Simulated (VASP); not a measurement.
Write the native input for VASP 6.6.1 that does the following.

| Item | Value |
| --- | --- |
| Task | single point |
| Functional | PBE |
| Potentials or basis | VASP PAW PBE potentials, release 64 (Pb_d) |
| Cutoff | 500 eV |
| k mesh | 14 × 14 × 14 |
| Occupations | fermi-dirac, width 0.15 eV |
| Spin | no spin polarisation |
| Dipole correction | no |
| Further INCAR settings | ALGO = Normal; EDIFF = 1e-06; NBANDS = 13 |

The structure of Pb lies in POSCAR:

```
Pb
1.0
    0.0000000000      2.5209887154      2.5209887154
    2.5209887154      0.0000000000      2.5209887154
    2.5209887154      2.5209887154      0.0000000000
Pb
1
Direct
    0.0000000000      0.0000000000      0.0000000000
```

These files were run (other wordings do the same):

INCAR

```
PREC = Accurate
ENCUT = 500
EDIFF = 1E-6
ISMEAR = -1
SIGMA = 0.15
LREAL = F
LASPH = T
NELM = 120
ALGO = Normal
ISIF = 2
LWAVE = F
LCHARG = T
GGA = PE
LELF = T
LVHAR = T
NBANDS = 13
GGA_COMPAT = F
```

KPOINTS

```
regular mesh
0
Gamma
  14 14 14
```

Potentials or basis: VASP PAW PBE potentials, release 64 (Pb_d).

The run is started by

```console
$ cat potpaw_PBE.64/Pb_d/POTCAR > POTCAR
$ mpirun -np 1 vasp_std > vasp.out
```

Results of the run:

The pressure is 0.0 GPa. The band gap on the k mesh is zero (bands 7 and 8 overlap by 8.43 eV).

Caveat: spin-orbit coupling is left out, which moves the levels of the heavy elements.

It took 28 s on 1 thread of Intel Xeon 8481C, on a shared host, peak memory 0.18 GiB.
